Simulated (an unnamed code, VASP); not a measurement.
## One calculation of TaAs, two programs

```
Ta As
1.0
     0.00000    2.59729    2.59729
     2.59729    0.00000    2.59729
     2.59729    2.59729    0.00000
Ta As
1 1
Direct
  0.50000 0.50000 0.50000
  0.00000 0.00000 0.00000
```

Alike in both runs: task single point; functional PBE; k mesh 12 × 12 × 12; occupations gaussian, width 0.05 eV; no spin polarisation.

|  | VASP | unnamed code |
| --- | --- | --- |
| version | VASP 6.6.1 | unnamed code |
| potentials or method | VASP PAW PBE potentials, release 64 (Ta_pv, As) | scalar-relativistic, plane waves, PAW |
| plane-wave cutoff (eV) | 500 | 420 |
| valence electrons in the cell | 16 | 28 |

|  | VASP | unnamed code | unnamed code less VASP |
| --- | --- | --- | --- |
| gap on the k mesh at the Fermi level (eV) | none | none | - |
| pressure (GPa) | 7.4 | 6.9 | -0.52 |

A gap of «none» marks a metal or a gap that the smearing closes. VASP's potentials hold 16 valence electrons a cell and the unnamed code's 28, so a difference there can come from the potentials and not from the codes.

Neither program's run includes spin-orbit coupling.

Cost of the runs:

|  | VASP | unnamed code |
| --- | --- | --- |
| wall time | not given | 1.7 s |
| run on | 1 core | 2 threads |
| processor | Intel Xeon 8259CL | Arm Neoverse V2 |
| launch command | `mpirun -np 1 vasp_std > vasp.out` | `dft run input.yaml --threads 2 --pin off --max-ram 2662MiB --backend cpu --events-out ev --progress --plain --runs-dir out` |

Each time is that of a single run on a shared host, so it is rough. A run may also have computed things that aren't shown. The unnamed code was a development build. These times show the scale of the cost.
